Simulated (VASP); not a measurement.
# Ti (Cmme) in VASP: single point with r2SCAN

Aim: the single point of Ti with r2SCAN.

Program: VASP 6.6.1. These are calculated values, not measurements. Logs are shortened: lines on timing, memory, paths and dates and some standing lists are left out, and cuts for length are marked.

### Step 1. The cell of the first run

Symmetry: Cmme, No. 67, orthorhombic system. Conventional cell: a = 3.282 Å, b = 4.641 Å, c = 4.641 Å, α = 90.00°, β = 90.00°, γ = 90.00°. Ti (site symmetry mm2) has 14 Ti at 2.76 to 3.35 Å within 3.6 Å.

### Step 2. Single point, r2SCAN (atoms displaced along a vibrational mode)

POSCAR reads:

```
Ti
1.0
   -1.6410000000      1.6410000000      1.6410000000
    1.6410000000     -1.6410000000      1.6410000000
    3.2820000000      3.2820000000      0.0000000000
Ti
2
Direct
    0.0000000000      0.0000000000      0.0107724982
    0.5000000000      0.5000000000      0.4892275018
```

INCAR.step1 reads:

```
PREC = Accurate
ENCUT = 520
ISMEAR = 0
SIGMA = 0.15
LREAL = F
LASPH = T
NELM = 100
NBANDS = 19
GGA = PE
ALGO = Normal
EDIFF = 1E-4
LWAVE = T
LCHARG = F
```

INCAR.step2 reads:

```
PREC = Accurate
ENCUT = 520
EDIFF = 1E-6
ISMEAR = 0
SIGMA = 0.15
LREAL = F
LASPH = T
NELM = 100
ALGO = Normal
ISIF = 2
LWAVE = F
LCHARG = T
METAGGA = R2SCAN
LMIXTAU = T
LELF = T
LVHAR = T
NBANDS = 19
ISTART = 1
```

KPOINTS reads:

```
Automatic mesh
0
Gamma
  18 18 10
```

Potentials or basis: VASP PAW PBE potentials, release 64 (Ti_sv).

Command:

```
$ cat potpaw_PBE.64/Ti_sv/POTCAR > POTCAR
$ cp INCAR.step1 INCAR
$ mpirun -np 1 vasp_std > vasp.out
$ cp INCAR.step2 INCAR
$ mpirun -np 1 vasp_std > vasp.out
```

OUTCAR:

```text
PREC = Accurate
   ENCUT = 520
   EDIFF = 1E-6
   ISMEAR = 0
   LREAL = F
   LASPH = T
   NELM = 100
   ISIF = 2
   METAGGA = R2SCAN
   ISTART = 1

 ion  position               nearest neighbor table
   1  0.000  0.000  0.011-   2 2.76   2 2.76
   2  0.500  0.500  0.489-   1 2.76   1 2.76

  LATTYP: Found a base centered orthorhombic cell.
 ALAT       =     3.2820000000
 B/A-ratio  =     1.4142135624
 C/A-ratio  =     1.4142135624

  Lattice vectors:

 A1 = (  -1.6410000000,   1.6410000000,   1.6410000000)
 A2 = (   1.6410000000,  -1.6410000000,   1.6410000000)
 A3 = (   3.2820000000,   3.2820000000,   0.0000000000)

Analysis of symmetry for initial positions (statically):
=====================================================================
 Subroutine PRICEL returns:
 Original cell was already a primitive cell.

 Routine SETGRP: Setting up the symmetry group for a
 base centered orthorhombic supercell.

 Subroutine GETGRP returns: Found  8 space group operations
 (whereof  4 operations were pure point group operations)
 out of a pool of  8 trial point group operations.

The static configuration has the point symmetry C_2v.
 The point group associated with its full space group is D_2h.

Analysis of symmetry for dynamics (positions and initial velocities):
=====================================================================
 Subroutine PRICEL returns:
 Original cell was already a primitive cell.

 Routine SETGRP: Setting up the symmetry group for a
 base centered orthorhombic supercell.

 Subroutine GETGRP returns: Found  8 space group operations
 (whereof  4 operations were pure point group operations)
 out of a pool of  8 trial point group operations.

The dynamic configuration has the point symmetry C_2v.
 The point group associated with its full space group is D_2h.

 Subroutine INISYM returns: Found  8 space group operations
 (whereof  4 operations are pure point group operations),
 and found     1 'primitive' translations

----------------------------------------------------------------------------------------

                                     Primitive cell

  volume of cell :      35.3521

  direct lattice vectors                    reciprocal lattice vectors
    -1.641000000  1.641000000  1.641000000    -0.152346130  0.152346130  0.304692261
     1.641000000 -1.641000000  1.641000000     0.152346130 -0.152346130  0.304692261
     3.282000000  3.282000000  0.000000000     0.152346130  0.152346130  0.000000000

  length of vectors
     2.842295375  2.842295375  4.641448912     0.373170284  0.373170284  0.215449964

  position of ions in fractional coordinates (direct lattice)
     0.000000000  0.000000000  0.010772498
     0.500000000  0.500000000  0.489227502

  ion indices of the primitive-cell ions
   primitive index   ion index
                 1           1
                 2           2

----------------------------------------------------------------------------------------

 KPOINTS: Automatic mesh

Automatic generation of k-mesh.
 Grid dimensions read from file:
 generate k-points for:   18   18   10

 Generating k-lattice:

  Cartesian coordinates                     Fractional coordinates (reciprocal lattice)
    -0.008463674  0.008463674  0.016927348     0.055555556  0.000000000  0.000000000
     0.008463674 -0.008463674  0.016927348     0.000000000  0.055555556  0.000000000
     0.015234613  0.015234613  0.000000000     0.000000000  0.000000000  0.100000000

  Length of vectors
     0.020731682  0.020731682  0.021544996

  Shift w.r.t. Gamma in fractional coordinates (k-lattice)
     0.000000000  0.000000000  0.000000000

 Subroutine IBZKPT returns following result:
 ===========================================

 Found    546 irreducible k-points:

 Following reciprocal coordinates:
            Coordinates               Weight
  0.000000  0.000000  0.000000      1.000000
  0.055556  0.000000  0.000000      4.000000
  0.111111  0.000000  0.000000      4.000000
  0.166667  0.000000  0.000000      4.000000
  0.222222  0.000000  0.000000      4.000000
  0.277778  0.000000  0.000000      4.000000
[... 16 lines left out ...]
 -0.277778  0.055556  0.000000      4.000000
 -0.222222  0.055556  0.000000      4.000000
 [... further k-points ...]
   k-points           NKPTS =    546   k-points in BZ     NKDIM =    546   number of bands    NBANDS=     19
   number of dos      NEDOS =    301   number of ions     NIONS =      2
   total plane-waves  NPLWV =  20736
   dimension x,y,z NGX =    24 NGY =   24 NGZ =   36
   dimension x,y,z NGXF=    48 NGYF=   48 NGZF=   72
   ions per type =               2
   NGX,Y,Z   is equivalent  to a cutoff of  14.04, 14.04, 12.89 a.u.
   NGXF,Y,Z  is equivalent  to a cutoff of  28.08, 28.08, 25.79 a.u.
 SYSTEM =  unknown system
   PREC   = accura    normal or accurate (medium, high low for compatibility)
   ISTART =      1    job   : 0-new  1-cont  2-samecut
   ICHARG =      0    charge: 1-file 2-atom 10-const
   ISPIN  =      1    spin polarized calculation?
   LNONCOLLINEAR =      F non collinear calculations
   LSORBIT =      F    spin-orbit coupling
   LASPH  =      T    aspherical Exc in radial PAW
   ENCUT  =  520.0 eV  38.22 Ry    6.18 a.u.   5.28  5.28  8.63*2*pi/ulx,y,z
   NELM   =    100;   NELMIN=  2; NELMDL=  0     # of ELM steps
   EDIFF  = 0.1E-05   stopping-criterion for ELM
   LREAL  =      F    real-space projection
[... 7 lines left out ...]
   TEBEG  =    0.0;   TEEND  =   0.0 temperature during run
   PSTRESS=    0.0 pullay stress
   NELECT =      24.0000    total number of electrons
   NUPDOWN=      -1.0000    fix difference up-down
   EMIN   =  10.00;   EMAX   =-10.00  energy-range for DOS
   EFERMI =   0.00;   METHOD = LEGACY
   ISMEAR =     0;   SIGMA  =   0.15  broadening in eV -4-tet -1-fermi 0-gaus
   EFERMI_NEDOS =   21; number of points for ismear=-14 and -15
   IALGO  =     38    algorithm
   IMIX   =      4    mixing-type and parameters
     AMIX     =   0.40;   BMIX     =  1.00
     AMIX_MAG =   1.60;   BMIX_MAG =  1.00
  volume/ion in A,a.u.               =      17.68       119.28
  Fermi-wavevector in a.u.,A,eV,Ry     =   1.438821  2.718977 28.166848  2.070205
  Thomas-Fermi vector in A             =   2.557745
   LORBIT       =      0    0 simple, 1 ext, 2 COOP (PROOUT), +10 PAW based schemes
   METAGGA = R2SCAN    functional components
   LHFCALC =     F    Hartree Fock is set to
   AEXX    =    0.0000 exact exchange contribution
   IVDW    =     0    specifies the selected vdW correction
   LEPSILON=     F    determine dielectric tensor
   LRPA    =     F    only Hartree local field effects (RPA)
 non-spin polarized calculation
 Gauss-broadening in eV      SIGMA  =   0.15
  energy-cutoff  :      520.00
  volume of cell :       35.35
 maximum number of plane-waves:       966
 NGX is ok and might be reduce to    24

 number of electron      23.9999997 magnetization

 Free energy of the ion-electron system (eV)
  ---------------------------------------------------
  ext. energy  EPLUGINS =         0.00000000
  ---------------------------------------------------
  free energy    TOTEN  =       -25.63721709 eV

  energy without entropy =      -25.58714686  energy(sigma->0) =      -25.61218198

 E-fermi :   7.9319     XC(G=0): -12.3043

 val. band max:        7.9316187303   @ k =   0.3333   0.2222   0.5000
 cond. band min:       7.9322808239   @ k =   0.0556   0.0556   0.4000
 fundamental gap:      0.0006620936
 Fermi energy:         7.9318785324

 k-point     1 :       0.0000    0.0000    0.0000
  band No.  band energies     occupation
      1     -51.0101      2.00000
      2     -50.8761      2.00000
      3     -26.4925      2.00000
      4     -26.0413      2.00000
      5     -25.8361      2.00000
      6     -25.8314      2.00000
[... 11 lines left out ...]
     18      10.8230      0.00000
     19      11.1505      0.00000

 k-point     2 :       0.0556    0.0000    0.0000
  band No.  band energies     occupation
      1     -51.0072      2.00000
      2     -50.8752      2.00000
      3     -26.4859      2.00000
      4     -26.0476      2.00000
      5     -25.8448      2.00000
      6     -25.8442      2.00000
[... 11 lines left out ...]
     18      10.8184      0.00000
     19      11.2258      0.00000

 k-point     3 :       0.1111    0.0000    0.0000
  band No.  band energies     occupation
      1     -50.9987      2.00000
      2     -50.8727      2.00000
      3     -26.4666      2.00000
      4     -26.0682      2.00000
      5     -25.8895      2.00000
      6     -25.8639      2.00000
[... 11 lines left out ...]
     18      10.8248      0.00000
     19      11.3263      0.00000

 k-point     4 :       0.1667    0.0000    0.0000
  band No.  band energies     occupation
      1     -50.9854      2.00000
      2     -50.8691      2.00000
      3     -26.4357      2.00000
      4     -26.1066      2.00000
      5     -25.9580      2.00000
      6     -25.8862      2.00000
[... 11 lines left out ...]
     18      10.8587      0.00000
     19      11.3429      0.00000

 k-point     5 :       0.2222    0.0000    0.0000
  band No.  band energies     occupation
      1     -50.9684      2.00000
      2     -50.8654      2.00000
      3     -26.3954      2.00000
      4     -26.1625      2.00000
      5     -26.0410      2.00000
      6     -25.9047      2.00000
[... 11 lines left out ...]
     18      10.9209      0.00000
     19      11.2887      0.00000

 k-point     6 :       0.2778    0.0000    0.0000
  band No.  band energies     occupation
      1     -50.9491      2.00000
      2     -50.8625      2.00000
      3     -26.3496      2.00000
      4     -26.2277      2.00000
      5     -26.1265      2.00000
      6     -25.9224      2.00000
[... 11 lines left out ...]
     18      10.9984      0.00000
     19      11.1963      0.00000

 k-point     7 :       0.3333    0.0000    0.0000
  band No.  band energies     occupation
      1     -50.9291      2.00000
      2     -50.8617      2.00000
      3     -26.3110      2.00000
      4     -26.2911      2.00000
      5     -26.1941      2.00000
      6     -25.9509      2.00000
[... 11 lines left out ...]
     18      11.0568      0.00000
     19      11.1507      0.00000

 k-point     8 :       0.3889    0.0000    0.0000
  band No.  band energies     occupation
      1     -50.9100      2.00000
      2     -50.8638      2.00000
      3     -26.3420      2.00000
      4     -26.3217      2.00000
      5     -26.1949      2.00000
      6     -25.9913      2.00000
[... 256 lines left out ...]
 k-point    20 :      -0.4444    0.0556    0.0000
  band No.  band energies     occupation
      1     -50.9001      2.00000
      2     -50.8610      2.00000
      3     -26.3695      2.00000
      4     -26.3522      2.00000
      5     -26.1823      2.00000
      6     -26.0031      2.00000
[... 11 lines left out ...]
     18      11.2544      0.00000
     19      12.3406      0.00000

 k-point    21 :      -0.3889    0.0556    0.0000
  band No.  band energies     occupation
      1     -50.9169      2.00000
      2     -50.8563      2.00000
      3     -26.3358      2.00000
      4     -26.3206      2.00000
      5     -26.2208      2.00000
      6     -25.9594      2.00000
[... 11 lines left out ...]
     18      11.1528      0.00000
     19      11.6703      0.00000

 k-point    22 :      -0.3333    0.0556    0.0000
  band No.  band energies     occupation
      1     -50.9355      2.00000
      2     -50.8552      2.00000
      3     -26.3304      2.00000
      4     -26.2824      2.00000
      5     -26.1954      2.00000
      6     -25.9292      2.00000
[... 11 lines left out ...]
     18      11.0307      0.00000
     19      11.1317      0.00000

 k-point    23 :      -0.2778    0.0556    0.0000
  band No.  band energies     occupation
      1     -50.9547      2.00000
      2     -50.8571      2.00000
      3     -26.3724      2.00000
      4     -26.2176      2.00000
      5     -26.1205      2.00000
      6     -25.9160      2.00000
[... 11 lines left out ...]
     18      10.8261      0.00000
     19      11.3033      0.00000

 k-point    24 :      -0.2222    0.0556    0.0000
  band No.  band energies     occupation
      1     -50.9728      2.00000
      2     -50.8610      2.00000
      3     -26.4145      2.00000
      4     -26.1522      2.00000
      5     -26.0350      2.00000
      6     -25.9056      2.00000
[... 11 lines left out ...]
     18      10.7449      0.00000
     19      11.4749      0.00000

 [... further k-points ...]
[... 5 lines left out ...]
  --------------------------------------------------------------------------------------
  -------------------------------------------------------------------------------------
  Total       -0.4915788     -0.4915788     -0.4418687      0.1251685      0.0000000      0.0000000
  in kB      -22.2786060    -22.2786060    -20.0257198      5.6727012      0.0000000      0.0000000
  external PRESSURE =     -21.5276439 kB  Pullay stress =       0.0000000 kB

 VOLUME and BASIS-vectors are now :
 -----------------------------------------------------------------------------
  energy-cutoff  :      520.00
  volume of cell :       35.35
      direct lattice vectors                 reciprocal lattice vectors
    -1.641000000  1.641000000  1.641000000    -0.152346130  0.152346130  0.304692261
     1.641000000 -1.641000000  1.641000000     0.152346130 -0.152346130  0.304692261
     3.282000000  3.282000000  0.000000000     0.152346130  0.152346130  0.000000000

 POSITION                                       TOTAL-FORCE (eV/Angst)
 -----------------------------------------------------------------------------------
      0.03536      0.03536      0.00000        -0.132385     -0.132385      0.000000
      1.60564      1.60564      1.64100         0.132385      0.132385     -0.000000
 -----------------------------------------------------------------------------------
    total drift:                               -0.000000     -0.000000      0.000000

  FREE ENERGIE OF THE ION-ELECTRON SYSTEM (eV)
  ---------------------------------------------------
  free  energy   TOTEN  =       -25.6372170933 eV

  energy  without entropy=      -25.5871468645  energy(sigma->0) =      -25.61218198
```

It took 33 min on 1 thread of Oxide Virtual Turin-like, shared host; peak memory 0.36 GiB.

What came out:

```
Free energy            : -25.6372 eV
Pressure               : -2.2 GPa
Largest force          : 0.187 eV/Å
Band gap on the k mesh : zero (bands 12 and 13 overlap by 1.32 eV)
```

Forces on the atoms (eV/Å):
```
Ti  -0.132 -0.132  0.000
Ti   0.132  0.132  0.000
```

Levels at points of the mesh, in eV from the Fermi level:
| k point | band 8 | band 9 | band 10 | band 11 | band 12 | band 13 | band 14 | band 15 | band 16 | band 17 |
| --- | --- | --- | --- | --- | --- | --- | --- | --- | --- | --- |
| (0.00, 0.00, 0.00) | -33.76 | -6.29 | -2.54 | -0.33 | 0.75 | 1.12 | 1.14 | 1.31 | 2.87 | 2.88 |
| (0.50, 0.00, 0.00) | -33.83 | -1.88 | -1.88 | -0.59 | -0.59 | -0.02 | -0.02 | 2.69 | 2.69 | 3.30 |
| (0.50, 0.50, 0.00) | -33.76 | -2.53 | -2.21 | -2.20 | -0.32 | 0.92 | 2.89 | 3.21 | 4.03 | 4.04 |
| (0.00, 0.00, 0.50) | -33.77 | -4.38 | -4.33 | 0.15 | 0.20 | 0.50 | 0.87 | 2.27 | 2.54 | 2.65 |
| (0.50, 0.00, 0.50) | -33.76 | -2.53 | -2.53 | -0.31 | -0.31 | 0.92 | 0.92 | 2.88 | 2.88 | 3.22 |
| (0.50, 0.50, 0.50) | -33.94 | -1.66 | -1.61 | -1.29 | -1.00 | 1.05 | 1.60 | 1.85 | 2.13 | 4.16 |

Caveat: the cell differs from its parent crystal (atoms displaced along a vibrational mode); the PAW data sets were made with another functional, which shifts forces and pressure a little.
